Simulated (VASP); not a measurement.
# GaAs (Imm2) in VASP: single point with PBE

Aim: the single point of GaAs with PBE.

All numbers are computed with VASP 6.6.1; they aren't measurements. Logs are shortened: lines on timing, memory, paths and dates and some standing lists are left out, and cuts for length are marked.

### Step 1. The cell of the first run

Symmetry: Imm2, No. 44, orthorhombic system. Conventional cell: a = 4.013 Å, b = 4.180 Å, c = 5.912 Å, α = 90.00°, β = 90.00°, γ = 90.00°. Ga (site symmetry mm2) has 4 As at 2.51 to 2.54 Å within 3.3 Å. As (site symmetry mm2) has 4 Ga at 2.51 to 2.54 Å within 3.3 Å.

### Step 2. Single point, PBE

INCAR reads:

```
PREC = Accurate
ENCUT = 500
EDIFF = 1E-6
ISMEAR = 0
SIGMA = 0.01
LREAL = False
LASPH = True
NELM = 120
ALGO = Normal
ISIF = 2
LWAVE = False
LCHARG = False
GGA = PE
NBANDS = 26
GGA_COMPAT = False
```

KPOINTS reads:

```
regular mesh
0
Gamma
  8 6 10
```

POSCAR reads:

```
GaAs
1.0
    4.1802144461      0.0000000000      0.0000000000
    0.0000000000      5.9117160360      0.0000000000
    0.0000000000      0.0000000000      4.0127813597
Ga As
2 2
Direct
    0.0000000000      0.0022503449     -0.0000059500
    0.5000000000      0.5022503449      0.4999940500
    0.5000000000      0.2477496551     -0.0000059500
    0.0000000000      0.7477496551      0.4999940500
```

Potentials or basis: VASP PAW PBE potentials, release 64 (Ga_d, As).

The run is started by

```console
$ cat potpaw_PBE.64/Ga_d/POTCAR potpaw_PBE.64/As/POTCAR > POTCAR
$ mpirun -np 1 vasp_std > vasp.out
```

OUTCAR:

```text
PREC = Accurate
   ENCUT = 500
   EDIFF = 1E-6
   ISMEAR = 0
   LREAL = False
   LASPH = True
   NELM = 120
   ISIF = 2
   GGA = PE

 ion  position               nearest neighbor table
   1  0.000  0.002  1.000-   4 2.51   4 2.51   3 2.54   3 2.54
   2  0.500  0.502  0.500-   3 2.51   3 2.51   4 2.54   4 2.54
   3  0.500  0.248  1.000-   2 2.51   2 2.51   1 2.54   1 2.54
   4  0.000  0.748  0.500-   1 2.51   1 2.51   2 2.54   2 2.54

  LATTYP: Found a simple orthorhombic cell.
 ALAT       =     4.0127813597
 B/A-ratio  =     1.0417249462
 C/A-ratio  =     1.4732215653

  Lattice vectors:

 A1 = (   0.0000000000,   0.0000000000,   4.0127813597)
 A2 = (   4.1802144461,   0.0000000000,   0.0000000000)
 A3 = (   0.0000000000,   5.9117160360,   0.0000000000)

Analysis of symmetry for initial positions (statically):
=====================================================================
 Subroutine PRICEL returns following result:

  LATTYP: Found a body centered orthorhombic cell.
 ALAT       =     4.0127813597
 B/A-ratio  =     1.0417249462
 C/A-ratio  =     1.4732215653

  Lattice vectors:

 A1 = (  -2.0901072231,  -2.9558580180,  -2.0063906798)
 A2 = (   2.0901072231,  -2.9558580180,   2.0063906798)
 A3 = (  -2.0901072231,   2.9558580180,   2.0063906798)

   2 primitive cells build up your supercell.

 Routine SETGRP: Setting up the symmetry group for a
 simple orthorhombic supercell.

 Subroutine GETGRP returns: Found  4 space group operations
 (whereof  2 operations were pure point group operations)
 out of a pool of  8 trial point group operations.

The static configuration has the point symmetry C_1h.
 The point group associated with its full space group is C_2v.

Analysis of symmetry for dynamics (positions and initial velocities):
=====================================================================
 Subroutine PRICEL returns following result:

  LATTYP: Found a body centered orthorhombic cell.
 ALAT       =     4.0127813597
 B/A-ratio  =     1.0417249462
 C/A-ratio  =     1.4732215653

  Lattice vectors:

 A1 = (  -2.0901072231,  -2.9558580180,  -2.0063906798)
 A2 = (   2.0901072231,  -2.9558580180,   2.0063906798)
 A3 = (  -2.0901072231,   2.9558580180,   2.0063906798)

   2 primitive cells build up your supercell.

 Routine SETGRP: Setting up the symmetry group for a
 simple orthorhombic supercell.

 Subroutine GETGRP returns: Found  4 space group operations
 (whereof  2 operations were pure point group operations)
 out of a pool of  8 trial point group operations.

The dynamic configuration has the point symmetry C_1h.
 The point group associated with its full space group is C_2v.

 Subroutine INISYM returns: Found  4 space group operations
 (whereof  2 operations are pure point group operations),
 and found     2 'primitive' translations

----------------------------------------------------------------------------------------

                                     Primitive cell

  volume of cell :      49.5824

  direct lattice vectors                    reciprocal lattice vectors
    -2.090107223 -2.955858018 -2.006390680    -0.239222177 -0.169155621  0.000000000
     2.090107223 -2.955858018  2.006390680    -0.000000000 -0.169155621  0.249203709
    -2.090107223  2.955858018  2.006390680    -0.239222177  0.000000000  0.249203709

  length of vectors
     4.138991228  4.138991228  4.138991228     0.292986133  0.301191157  0.345441368

  position of ions in fractional coordinates (direct lattice)
     0.997749655  0.997743705  0.999994050
     0.252250345  0.752244395  0.499994050

  ion indices of the primitive-cell ions
   primitive index   ion index
                 1           1
                 2           3

----------------------------------------------------------------------------------------

 KPOINTS: regular mesh

Automatic generation of k-mesh.
 Grid dimensions read from file:
 generate k-points for:    8    6   10

 Generating k-lattice:

  Cartesian coordinates                     Fractional coordinates (reciprocal lattice)
     0.029902772  0.000000000  0.000000000     0.125000000  0.000000000  0.000000000
     0.000000000  0.028192604  0.000000000     0.000000000  0.166666667  0.000000000
     0.000000000  0.000000000  0.024920371     0.000000000  0.000000000  0.100000000

  Length of vectors
     0.029902772  0.028192604  0.024920371

  Shift w.r.t. Gamma in fractional coordinates (k-lattice)
     0.000000000  0.000000000  0.000000000

 Subroutine IBZKPT returns following result:
 ===========================================

 Found    120 irreducible k-points:

 Following reciprocal coordinates:
            Coordinates               Weight
  0.000000  0.000000  0.000000      1.000000
  0.125000  0.000000  0.000000      2.000000
  0.250000  0.000000  0.000000      2.000000
  0.375000  0.000000  0.000000      2.000000
  0.500000  0.000000  0.000000      1.000000
  0.000000  0.166667  0.000000      2.000000
[... 16 lines left out ...]
  0.250000  0.000000  0.100000      4.000000
  0.375000  0.000000  0.100000      4.000000
 [... further k-points ...]
   k-points           NKPTS =    120   k-points in BZ     NKDIM =    120   number of bands    NBANDS=     26
   number of dos      NEDOS =    301   number of ions     NIONS =      4
   total plane-waves  NPLWV =  43200
   dimension x,y,z NGX =    30 NGY =   48 NGZ =   30
   dimension x,y,z NGXF=    60 NGYF=   96 NGZF=   60
   ions per type =               2   2
   NGX,Y,Z   is equivalent  to a cutoff of  11.93, 13.50, 12.43 a.u.
   NGXF,Y,Z  is equivalent  to a cutoff of  23.86, 27.00, 24.86 a.u.
 SYSTEM =  unknown system
   PREC   = accura    normal or accurate (medium, high low for compatibility)
   ISTART =      0    job   : 0-new  1-cont  2-samecut
   ICHARG =      2    charge: 1-file 2-atom 10-const
   ISPIN  =      1    spin polarized calculation?
   LNONCOLLINEAR =      F non collinear calculations
   LSORBIT =      F    spin-orbit coupling
   LASPH  =      T    aspherical Exc in radial PAW
   ENCUT  =  500.0 eV  36.75 Ry    6.06 a.u.   7.62 10.78  7.32*2*pi/ulx,y,z
   NELM   =    120;   NELMIN=  2; NELMDL= -5     # of ELM steps
   EDIFF  = 0.1E-05   stopping-criterion for ELM
   LREAL  =      F    real-space projection
   EDIFFG = 0.1E-04   stopping-criterion for IOM
   NSW    =      0    number of steps for IOM
   IBRION =     -1    ionic relax: 0-MD 1-quasi-New 2-CG
   NFREE  =      0    steps in history (QN), initial steepest desc. (CG)
   ISIF   =      2    stress and relaxation
   ISYM   =      2    0-nonsym 1-usesym 2-fastsym
   POTIM  = 0.5000    time-step for ionic-motion
   TEBEG  =    0.0;   TEEND  =   0.0 temperature during run
   PSTRESS=    0.0 pullay stress
   NELECT =      36.0000    total number of electrons
   NUPDOWN=      -1.0000    fix difference up-down
   EMIN   =  10.00;   EMAX   =-10.00  energy-range for DOS
   EFERMI =   0.00;   METHOD = LEGACY
   ISMEAR =     0;   SIGMA  =   0.01  broadening in eV -4-tet -1-fermi 0-gaus
   EFERMI_NEDOS =   21; number of points for ismear=-14 and -15
   IALGO  =     38    algorithm
   IMIX   =      4    mixing-type and parameters
     AMIX     =   0.40;   BMIX     =  1.00
     AMIX_MAG =   1.60;   BMIX_MAG =  1.00
  volume/ion in A,a.u.               =      24.79       167.30
  Fermi-wavevector in a.u.,A,eV,Ry     =   1.167857  2.206930 18.556860  1.363891
  Thomas-Fermi vector in A             =   2.304352
   LORBIT       =      0    0 simple, 1 ext, 2 COOP (PROOUT), +10 PAW based schemes
   GGA     = PE    functional components
   LHFCALC =     F    Hartree Fock is set to
   AEXX    =    0.0000 exact exchange contribution
   IVDW    =     0    specifies the selected vdW correction
   LEPSILON=     F    determine dielectric tensor
   LRPA    =     F    only Hartree local field effects (RPA)
 non-spin polarized calculation
 Gauss-broadening in eV      SIGMA  =   0.01
  energy-cutoff  :      500.00
  volume of cell :       99.16
 maximum number of plane-waves:      2550
   NGX = 15   NGY = 21   NGZ = 15

 number of electron      35.9999993 magnetization

 Free energy of the ion-electron system (eV)
  ---------------------------------------------------
  ext. energy  EPLUGINS =         0.00000000
  ---------------------------------------------------
  free energy    TOTEN  =       -16.49140086 eV

  energy without entropy =      -16.49140084  energy(sigma->0) =      -16.49140085

 E-fermi :   3.2468     XC(G=0):  -9.1777

 val. band max:        3.2187370161   @ k =   0.1250   0.0000   0.0000
 cond. band min:       3.2737725318   @ k =   0.0000   0.0000   0.0000
 fundamental gap:      0.0550355157
 Fermi energy:         3.2468491050

 k-point     1 :       0.0000    0.0000    0.0000
  band No.  band energies     occupation
      1     -11.6425      2.00000
      2     -11.5661      2.00000
      3     -11.5616      2.00000
      4     -11.5604      2.00000
      5     -11.5291      2.00000
      6     -11.5241      2.00000
[... 18 lines left out ...]
     25      10.4234      0.00000
     26      12.5959      0.00000

 k-point     2 :       0.1250    0.0000    0.0000
  band No.  band energies     occupation
      1     -11.6396      2.00000
      2     -11.5670      2.00000
      3     -11.5629      2.00000
      4     -11.5603      2.00000
      5     -11.5303      2.00000
      6     -11.5275      2.00000
[... 18 lines left out ...]
     25      10.9811      0.00000
     26      11.7580      0.00000

 k-point     3 :       0.2500    0.0000    0.0000
  band No.  band energies     occupation
      1     -11.6324      2.00000
      2     -11.5807      2.00000
      3     -11.5577      2.00000
      4     -11.5566      2.00000
      5     -11.5343      2.00000
      6     -11.5337      2.00000
[... 572 lines left out ...]
 k-point    23 :       0.2500    0.0000    0.1000
  band No.  band energies     occupation
      1     -11.6320      2.00000
      2     -11.5864      2.00000
      3     -11.5560      2.00000
      4     -11.5530      2.00000
      5     -11.5378      2.00000
      6     -11.5310      2.00000
[... 18 lines left out ...]
     25       9.7287      0.00000
     26      10.1569      0.00000

 k-point    24 :       0.3750    0.0000    0.1000
  band No.  band energies     occupation
      1     -11.6241      2.00000
      2     -11.6016      2.00000
      3     -11.5508      2.00000
      4     -11.5474      2.00000
      5     -11.5428      2.00000
      6     -11.5357      2.00000
[... 18 lines left out ...]
     25       8.9266      0.00000
     26      10.2682      0.00000

 [... further k-points ...]

------------------------ aborting loop because EDIFF is reached ----------------------------------------

  FORCE on cell =-STRESS in cart. coord.  units (eV):
  Direction    XX          YY          ZZ          XY          YZ          ZX
  --------------------------------------------------------------------------------------
  -------------------------------------------------------------------------------------
  Total       -2.3397917     -1.9232296      0.0671862      0.0000000      0.0000000      0.0000000
  in kB      -37.8033385    -31.0730643      1.0855080      0.0000000      0.0000000      0.0000000
  external PRESSURE =     -22.5969649 kB  Pullay stress =       0.0000000 kB

 VOLUME and BASIS-vectors are now :
 -----------------------------------------------------------------------------
  energy-cutoff  :      500.00
  volume of cell :       99.16
      direct lattice vectors                 reciprocal lattice vectors
     4.180214446  0.000000000  0.000000000     0.239222177  0.000000000  0.000000000
     0.000000000  5.911716036  0.000000000     0.000000000  0.169155621  0.000000000
     0.000000000  0.000000000  4.012781360     0.000000000  0.000000000  0.249203709

 POSITION                                       TOTAL-FORCE (eV/Angst)
 -----------------------------------------------------------------------------------
      0.00000      0.01330      4.01276         0.000000      0.001193      0.000000
      2.09011      2.96916      2.00637        -0.000000      0.001193      0.000000
      2.09011      1.46463      4.01276         0.000000     -0.001193     -0.000000
      0.00000      4.42048      2.00637         0.000000     -0.001193     -0.000000
 -----------------------------------------------------------------------------------
    total drift:                                0.000000      0.001120      0.000013

  FREE ENERGIE OF THE ION-ELECTRON SYSTEM (eV)
  ---------------------------------------------------
  free  energy   TOTEN  =       -16.4914008550 eV

  energy  without entropy=      -16.4914008380  energy(sigma->0) =      -16.49140085
```

Run time: 5.2 min. Hardware: 1 thread of Intel Xeon 8259CL, shared host; peak memory 0.37 GiB.

Results:

```
Free energy            : -16.4914 eV
Pressure               : -2.3 GPa
Band gap on the k mesh : 0.06 eV
```

Stress tensor (GPa, compression positive):
```
-3.78  0.00  0.00
 0.00 -3.11  0.00
 0.00  0.00  0.11
```

Caveat: semilocal functionals underestimate gaps, and a narrow one can read as zero.
